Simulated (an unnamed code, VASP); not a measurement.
**One calculation of HfO2, two programs**

```
Hf O
1.0
     0.00000    2.54875    2.54875
     2.54875    0.00000    2.54875
     2.54875    2.54875    0.00000
Hf O
1 2
Direct
  0.00000 0.00000 0.00000
  0.25000 0.25000 0.25000
  0.75000 0.75000 0.75000
```

Alike in both runs: functional PBE; k mesh 8 × 8 × 8; occupations gaussian, width 0.02 eV; no spin polarisation.

The unnamed code relaxed the structure, and its values are those at the end. VASP's run is a single point on that final structure, the one shown.

|  | VASP | unnamed code |
| --- | --- | --- |
| version | VASP 6.6.1 | unnamed code |
| potentials or method | VASP PAW PBE potentials, release 64 (Hf_pv, O) | scalar-relativistic, plane waves, PAW |
| plane-wave cutoff (eV) | 600 | 420 |
| valence electrons in the cell | 22 | 38 |

The unnamed code gave:

| Property | Result |
| --- | --- |
| gap on the k mesh at the Fermi level (eV) | 3.75 |
| least direct gap on the mesh (eV) | 3.75 |
| pressure (GPa) | 0.0 |

Q: Estimate VASP's values.

A: gap on the k mesh at the Fermi level (eV): 3.76; least direct gap on the mesh (eV): 3.76; pressure (GPa): -3.9.

VASP's potentials hold 22 valence electrons a cell and the unnamed code's 38, so a difference there can come from the potentials and not from the codes.

Spin-orbit coupling is off throughout.

Cost of the runs:

- unnamed code: 2.5 s of wall time on 2 threads of an AMD EPYC 7R13 (Zen 3), started by `dft run input.yaml --threads 2 --pin off --max-ram 22528MiB --backend cpu --events-out ev --progress --plain --runs-dir out`.

Each time is that of a single run on a shared host, so it is rough. The unnamed code's time covers its whole relaxation, of 4 steps. The unnamed code was a development build. These times show the scale of the cost.
